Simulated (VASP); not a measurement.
# H in VASP: notebook

Aim: see how the results for H move with the level of theory and the settings. Levels: PBEsol, revPBE. Tasks: single point.

Everything below comes from runs of VASP 6.6.1. Logs are shortened: lines on timing, memory, paths and dates and some standing lists are left out, and cuts for length are marked.

## (1) The cell of the first run

The typed cell holds 2 atoms: a = 3.156 Å, b = 3.156 Å, c = 3.156 Å, α = 115.18°, β = 115.18°, γ = 98.58°.

## (2) Single point, PBEsol (one atom moved)

INCAR reads:

```
  ALGO = Normal
  EDIFF = 1E-6
  ENCUT = 500
  GGA = PS
  GGA_COMPAT = F
  ISIF = 2
  ISMEAR = 0
  LASPH = T
  LCHARG = T
  LELF = T
  LREAL = F
  LVHAR = T
  LWAVE = F
  NBANDS = 8
  NELM = 120
  PREC = Accurate
  SIGMA = 0.02
```

KPOINTS reads:

```
k-points
0
Gamma
  10 10 10
```

POSCAR reads:

```
H
1.0
   -1.6915344700      1.6915344700      2.0584739900
    1.6915344700     -1.6915344700      2.0584739900
    1.6915344700      1.6915344700     -2.0584739900
H
2
Direct
    0.9045863556      0.9154108468      0.0117762897
    0.0901377100      0.0901377100      0.0000000000
```

Potentials or basis: VASP PAW PBE potentials, release 64 (H).

On the command line:

```bash
> cat potpaw_PBE.64/H/POTCAR > POTCAR
> mpirun -np 1 vasp_std > vasp.out
```

OUTCAR:

```text
EDIFF = 1E-6
   ENCUT = 500
   GGA = PS
   ISIF = 2
   ISMEAR = 0
   LASPH = T
   LREAL = F
   NELM = 120
   PREC = Accurate

 ion  position               nearest neighbor table
   1  0.905  0.915  0.012-   2 0.77
   2  0.090  0.090  0.000-   1 0.77

  LATTYP: Found a body centered tetragonal cell.
 ALAT       =     3.3830689400
 C/A-ratio  =     1.2169270130

  Lattice vectors:

 A1 = (  -1.6915344700,   1.6915344700,   2.0584739900)
 A2 = (   1.6915344700,  -1.6915344700,   2.0584739900)
 A3 = (   1.6915344700,   1.6915344700,  -2.0584739900)

Analysis of symmetry for initial positions (statically):
=====================================================================
 Subroutine PRICEL returns:
 Original cell was already a primitive cell.

 Routine SETGRP: Setting up the symmetry group for a
 body centered tetragonal supercell.

 Subroutine GETGRP returns: Found  2 space group operations
 (whereof  1 operations were pure point group operations)
 out of a pool of 16 trial point group operations.

The static configuration has the point symmetry C_1 .
 The point group associated with its full space group is S_2 .

Analysis of symmetry for dynamics (positions and initial velocities):
=====================================================================
 Subroutine PRICEL returns:
 Original cell was already a primitive cell.

 Routine SETGRP: Setting up the symmetry group for a
 body centered tetragonal supercell.

 Subroutine GETGRP returns: Found  2 space group operations
 (whereof  1 operations were pure point group operations)
 out of a pool of 16 trial point group operations.

The dynamic configuration has the point symmetry C_1 .
 The point group associated with its full space group is S_2 .

 Subroutine INISYM returns: Found  2 space group operations
 (whereof  1 operations are pure point group operations),
 and found     1 'primitive' translations

----------------------------------------------------------------------------------------

                                     Primitive cell

  volume of cell :      23.5596

  direct lattice vectors                    reciprocal lattice vectors
    -1.691534470  1.691534470  2.058473990     0.000000000  0.295589602  0.242898381
     1.691534470 -1.691534470  2.058473990     0.295589602  0.000000000  0.242898381
     1.691534470  1.691534470 -2.058473990     0.295589602  0.295589602  0.000000000

  length of vectors
     3.155929799  3.155929799  3.155929799     0.382587031  0.382587031  0.418026823

[... 79 lines left out ...]
   NELM   =    120;   NELMIN=  2; NELMDL= -5     # of ELM steps
   EDIFF  = 0.1E-05   stopping-criterion for ELM
   LREAL  =      F    real-space projection
   EDIFFG = 0.1E-04   stopping-criterion for IOM
   NSW    =      0    number of steps for IOM
   IBRION =     -1    ionic relax: 0-MD 1-quasi-New 2-CG
   NFREE  =      0    steps in history (QN), initial steepest desc. (CG)
   ISIF   =      2    stress and relaxation
   ISYM   =      2    0-nonsym 1-usesym 2-fastsym
   POTIM  = 0.5000    time-step for ionic-motion
   TEBEG  =    0.0;   TEEND  =   0.0 temperature during run
   PSTRESS=    0.0 pullay stress
   NELECT =       2.0000    total number of electrons
   NUPDOWN=      -1.0000    fix difference up-down
   EMIN   =  10.00;   EMAX   =-10.00  energy-range for DOS
   EFERMI =   0.00;   METHOD = LEGACY
   ISMEAR =     0;   SIGMA  =   0.02  broadening in eV -4-tet -1-fermi 0-gaus
   EFERMI_NEDOS =   21; number of points for ismear=-14 and -15
   IALGO  =     38    algorithm
   IMIX   =      4    mixing-type and parameters
     AMIX     =   0.40;   BMIX     =  1.00
     AMIX_MAG =   1.60;   BMIX_MAG =  1.00
  volume/ion in A,a.u.               =      11.78        79.49
  Fermi-wavevector in a.u.,A,eV,Ry     =   0.719497  1.359653  7.043413  0.517676
  Thomas-Fermi vector in A             =   1.808708
   LORBIT       =      0    0 simple, 1 ext, 2 COOP (PROOUT), +10 PAW based schemes
   GGA     = PS    functional components
   LHFCALC =     F    Hartree Fock is set to
   AEXX    =    0.0000 exact exchange contribution
   IVDW    =     0    specifies the selected vdW correction
   LEPSILON=     F    determine dielectric tensor
   LRPA    =     F    only Hartree local field effects (RPA)
 non-spin polarized calculation
 Gauss-broadening in eV      SIGMA  =   0.02
  energy-cutoff  :      500.00
  volume of cell :       23.56
 maximum number of plane-waves:       611
   NGX = 11   NGY = 11   NGZ = 11

 number of electron       2.0000000 magnetization

 Free energy of the ion-electron system (eV)
  ---------------------------------------------------
  ext. energy  EPLUGINS =         0.00000000
  ---------------------------------------------------
  free energy    TOTEN  =        -6.52456214 eV

  energy without entropy =       -6.52456214  energy(sigma->0) =       -6.52456214

 E-fermi :  -7.7265     XC(G=0):  -5.4393

 val. band max:       -7.8227822736   @ k =   0.5000   0.5000   0.5000
 cond. band min:       0.5423254123   @ k =   0.5000   0.0000   0.5000
 fundamental gap:      8.3651076859
 Fermi energy:        -7.7264964419

 k-point     1 :       0.0000    0.0000    0.0000
  band No.  band energies     occupation
      1     -10.3375      2.00000
      2       5.6185      0.00000
      3       8.7374      0.00000
      4      15.3686      0.00000
      5      15.3722      0.00000
      6      17.3587      0.00000
      7      17.3604      0.00000
      8      18.9107      0.00000
[... 243 lines left out ...]
 k-point    24 :       0.1000    0.1000   -0.2000
  band No.  band energies     occupation
      1      -9.9876      2.00000
      2       3.9686      0.00000
      3       9.9257      0.00000
      4      11.9918      0.00000
      5      14.0638      0.00000
      6      17.4335      0.00000
      7      17.5463      0.00000
      8      18.8974      0.00000

 [... further k-points ...]
[... 5 lines left out ...]
  --------------------------------------------------------------------------------------
  -------------------------------------------------------------------------------------
  Total       -0.0182863     -0.0175406     -0.1920125     -0.0000106      0.0004600      0.0109820
  in kB       -1.2435682     -1.1928538    -13.0578919     -0.0007205      0.0312795      0.7468363
  external PRESSURE =      -5.1647713 kB  Pullay stress =       0.0000000 kB

 VOLUME and BASIS-vectors are now :
 -----------------------------------------------------------------------------
  energy-cutoff  :      500.00
  volume of cell :       23.56
      direct lattice vectors                 reciprocal lattice vectors
    -1.691534470  1.691534470  2.058473990     0.000000000  0.295589602  0.242898381
     1.691534470 -1.691534470  2.058473990     0.295589602  0.000000000  0.242898381
     1.691534470  1.691534470 -2.058473990     0.295589602  0.295589602  0.000000000

 POSITION                                       TOTAL-FORCE (eV/Angst)
 -----------------------------------------------------------------------------------
      0.03823      0.00161      3.72218        -0.013585     -0.000570      0.228726
      0.00000      0.00000      0.37109         0.013585      0.000570     -0.228726
 -----------------------------------------------------------------------------------
    total drift:                               -0.000000      0.000000     -0.000002

  FREE ENERGIE OF THE ION-ELECTRON SYSTEM (eV)
  ---------------------------------------------------
  free  energy   TOTEN  =        -6.5245621424 eV

  energy  without entropy=       -6.5245621424  energy(sigma->0) =       -6.52456214
```

Wall time 45 s (1 thread of Intel Xeon 8481C, shared host); peak memory 0.18 GiB.

What came out:

```yaml
Free_energy: -6.5246 eV
Pressure: -0.5 GPa
Largest_force: 0.229 eV/Å
Band_gap_on_the_k_mesh: 8.37 eV (least direct gap 9.21 eV)
```

Forces on the atoms (eV/Å):
```
H   -0.014 -0.001  0.229
H    0.014  0.001 -0.229
```

Stress tensor (GPa, compression positive):
```
-0.12  0.00  0.07
 0.00 -0.12  0.00
 0.07  0.00 -1.31
```

Caveat: the cell differs from its parent crystal (one atom moved); this functional lacks dispersion, which holds the molecules together, so the pressure and a relaxed volume are unreliable; the PAW data sets were made with another functional, which shifts forces and pressure a little. A k mesh can miss the band edges.

## (3) Single point, revPBE

This run uses another cell than the first one, of 13.02 Å³/atom.

INCAR reads:

```
SYSTEM = H
PREC = Accurate
ENCUT = 500
EDIFF = 1E-6
ISMEAR = 1
SIGMA = 0.02
LREAL = .FALSE.
LASPH = .TRUE.
NELM = 120
ALGO = Normal
ISIF = 2
LWAVE = .FALSE.
LCHARG = .FALSE.
GGA = RE
NBANDS = 8
GGA_COMPAT = .FALSE.
```

KPOINTS reads:

```
Automatic mesh
0
G
  10 10 10
  0 0 0
```

POSCAR reads:

```
H
1.0
   -1.7158756510      1.7158756510      2.2116038701
    1.7158756510     -1.7158756510      2.2116038701
    1.7158756510      1.7158756510     -2.2116038701
H
2
Direct
    0.8734275328      0.8734275328      0.0000000000
    0.1265724672      0.1265724672      0.0000000000
```

Potentials or basis: VASP PAW PBE potentials, release 64 (H).

On the command line:

```bash
> cat potpaw_PBE.64/H/POTCAR > POTCAR
> mpirun -np 1 vasp_std > vasp.out
```

Run time: 10 s. Hardware: 1 thread of Intel Xeon 8481C, shared host; peak memory 0.13 GiB.

It converged, with:

| Quantity | Value |
| --- | --- |
| Free energy | -5.6964 eV |
| Pressure | -10.0 GPa |
| Largest force | 4.700 eV/Å |
| Band gap on the k mesh | 5.38 eV |

Forces on the atoms (eV/Å):
```
H    0.000  0.000  4.700
H    0.000  0.000 -4.700
```

Stress tensor (GPa, compression positive):
```
  0.80   0.00   0.00
  0.00   0.80   0.00
  0.00   0.00 -31.51
```

Levels at points of the mesh, in eV from the valence-band top:
```csv
k point,band 1,band 2,band 3,band 4,band 5
"(0.00, 0.00, 0.00)",-2.99,10.45,13.33,20.96,20.96
"(0.50, 0.00, 0.00)",-1.09,5.58,14.06,15.42,18.00
"(0.50, 0.50, 0.00)",-0.82,8.31,8.91,14.36,16.43
"(0.50, 0.50, 0.50)",0.00,5.38,12.65,14.10,14.10
```

Caveat: the stress differs along the axes, from -32 to 1 GPa; the nearest neighbours stand farther apart than a usual bond; the PAW data sets were made with another functional, which shifts forces and pressure a little.

## (4) Single point, PBEsol

This run uses another cell than the first one, of 13.45 Å³/atom.

INCAR reads:

```
SYSTEM = H
ALGO = Normal ; EDIFF = 1E-6
ENCUT = 500 ; GGA = PS
GGA_COMPAT = .FALSE. ; ISIF = 2
ISMEAR = 0 ; LASPH = .TRUE.
LCHARG = .FALSE. ; LREAL = .FALSE.
LWAVE = .FALSE. ; NBANDS = 8
NELM = 120 ; PREC = Accurate
SIGMA = 0.02
```

KPOINTS reads:

```
k-points
0
G
  10 10 10
  0 0 0
```

POSCAR reads:

```
H
1.0
   -1.7538615527      1.7538615527      2.1865365920
    1.7538615527     -1.7538615527      2.1865365920
    1.7538615527      1.7538615527     -2.1865365920
H
2
Direct
    0.9131798545      0.9131798545      0.0000000000
    0.0868201455      0.0868201455      0.0000000000
```

Potentials or basis: VASP PAW PBE potentials, release 64 (H).

On the command line:

```bash
> cat potpaw_PBE.64/H/POTCAR > POTCAR
> mpirun -np 1 vasp_std > vasp.out
```

OUTCAR:

```text
SYSTEM = H
   EDIFF = 1E-6
   ENCUT = 500
   GGA = PS
   ISIF = 2
   ISMEAR = 0
   LASPH = .TRUE.
   LREAL = .FALSE.
   NELM = 120
   PREC = Accurate

 ion  position               nearest neighbor table
   1  0.913  0.913  0.000-   2 0.76
   2  0.087  0.087  0.000-   1 0.76

  LATTYP: Found a body centered tetragonal cell.
 ALAT       =     3.5077231054
 C/A-ratio  =     1.2466985143

  Lattice vectors:

 A1 = (  -1.7538615527,   1.7538615527,   2.1865365920)
 A2 = (   1.7538615527,  -1.7538615527,   2.1865365920)
 A3 = (   1.7538615527,   1.7538615527,  -2.1865365920)

Analysis of symmetry for initial positions (statically):
=====================================================================
 Subroutine PRICEL returns:
 Original cell was already a primitive cell.

 Routine SETGRP: Setting up the symmetry group for a
 body centered tetragonal supercell.

 Subroutine GETGRP returns: Found 16 space group operations
 (whereof 16 operations were pure point group operations)
 out of a pool of 16 trial point group operations.

The static configuration has the point symmetry D_4h.

[... 156 lines left out ...]
  free energy    TOTEN  =        -6.52687840 eV

  energy without entropy =       -6.52687840  energy(sigma->0) =       -6.52687840

 E-fermi :  -8.1306     XC(G=0):  -5.0293

 val. band max:       -8.2628641153   @ k =   0.5000   0.5000   0.5000
 cond. band min:       0.5988339748   @ k =   0.5000   0.0000  -0.0000
 fundamental gap:      8.8616980901
 Fermi energy:        -8.1305864546

 k-point     1 :       0.0000    0.0000    0.0000
  band No.  band energies     occupation
      1     -10.2045      2.00000
      2       4.5270      0.00000
      3       7.8820      0.00000
      4      13.8324      0.00000
      5      13.8324      0.00000
      6      15.8575      0.00000
      7      15.8575      0.00000
      8      17.1881      0.00000
[... 243 lines left out ...]
 k-point    24 :       0.4000    0.3000   -0.0000
  band No.  band energies     occupation
      1      -8.6776      2.00000
      2       1.9943      0.00000
      3       3.8551      0.00000
      4       8.3245      0.00000
      5       9.7981      0.00000
      6      16.4916      0.00000
      7      17.7120      0.00000
      8      19.6507      0.00000

 [... further k-points ...]
[... 5 lines left out ...]
  --------------------------------------------------------------------------------------
  -------------------------------------------------------------------------------------
  Total       -0.0300230     -0.0300230     -0.0318509      0.0000000      0.0000000      0.0000000
  in kB       -1.7879591     -1.7879591     -1.8968134      0.0000000      0.0000000      0.0000000
  external PRESSURE =      -1.8242439 kB  Pullay stress =       0.0000000 kB

 VOLUME and BASIS-vectors are now :
 -----------------------------------------------------------------------------
  energy-cutoff  :      500.00
  volume of cell :       26.90
      direct lattice vectors                 reciprocal lattice vectors
    -1.753861553  1.753861553  2.186536592     0.000000000  0.285085216  0.228672139
     1.753861553 -1.753861553  2.186536592     0.285085216  0.000000000  0.228672139
     1.753861553  1.753861553 -2.186536592     0.285085216  0.285085216  0.000000000

 POSITION                                       TOTAL-FORCE (eV/Angst)
 -----------------------------------------------------------------------------------
      0.00000      0.00000      3.99340        -0.000000     -0.000000     -0.004893
      0.00000      0.00000      0.37967         0.000000      0.000000      0.004893
 -----------------------------------------------------------------------------------
    total drift:                               -0.000000     -0.000000      0.000000

  FREE ENERGIE OF THE ION-ELECTRON SYSTEM (eV)
  ---------------------------------------------------
  free  energy   TOTEN  =        -6.5268784028 eV

  energy  without entropy=       -6.5268784028  energy(sigma->0) =       -6.52687840
```

Wall time 11 s (1 thread of Intel Xeon (Emerald Rapids), shared host); peak memory 0.13 GiB.

Results:

- Free energy: -6.5269 eV
- Pressure: -0.2 GPa
- Largest force: 0.005 eV/Å
- Band gap on the k mesh: 8.86 eV (least direct gap 9.51 eV)

Forces on the atoms (eV/Å):
```
H    0.000  0.000 -0.005
H    0.000  0.000  0.005
```

Levels at points of the mesh, in eV from the valence-band top:
```csv
k point,band 1,band 2,band 3,band 4
"(0.00, 0.00, 0.00)",-1.94,12.79,16.14,22.10
"(0.50, 0.00, 0.00)",-0.65,8.86,16.10,17.69
"(0.50, 0.50, 0.00)",-0.45,10.56,13.38,15.48
"(0.50, 0.50, 0.50)",0.00,9.75,14.94,15.63
```

Caveat: this functional lacks dispersion, which holds the molecules together, so the pressure and a relaxed volume are unreliable; the PAW data sets were made with another functional, which shifts forces and pressure a little. A k mesh can miss the band edges.

## (5) Overview

```csv
level,cell,smearing,gap on the mesh (eV),pressure (GPa),largest force (eV/Å)
PBEsol,"a = 3.156 Å, angles 115.2, 115.2, 98.6°, 2 atoms, atomic positions A",gaussian 0.02 eV,8.37,-0.5,0.23
revPBE,"a = 3.283 Å, angles 117.0, 117.0, 95.3°, 2 atoms, atomic positions B",methfessel-paxton 0.02 eV,5.38,-10.0,4.70
PBEsol,"a = 3.307 Å, angles 115.9, 115.9, 97.2°, 2 atoms, atomic positions C",gaussian 0.02 eV,8.86,-0.2,-
```

Alike in all rows: task single point; potentials or basis VASP PAW PBE potentials, release 64 (H); no spin polarisation; k mesh 10 × 10 × 10; cutoff (eV) 500.

Caveats: the PAW data sets were made with another functional, which shifts forces and pressure a little; this functional lacks dispersion, which holds the molecules together, so the pressure and a relaxed volume are unreliable (at least some runs); the stress differs along the axes, from -32 to 1 GPa (at least some runs); the nearest neighbours stand farther apart than a usual bond (at least some runs).

Absolute energies hang on the potentials; compare differences alone.
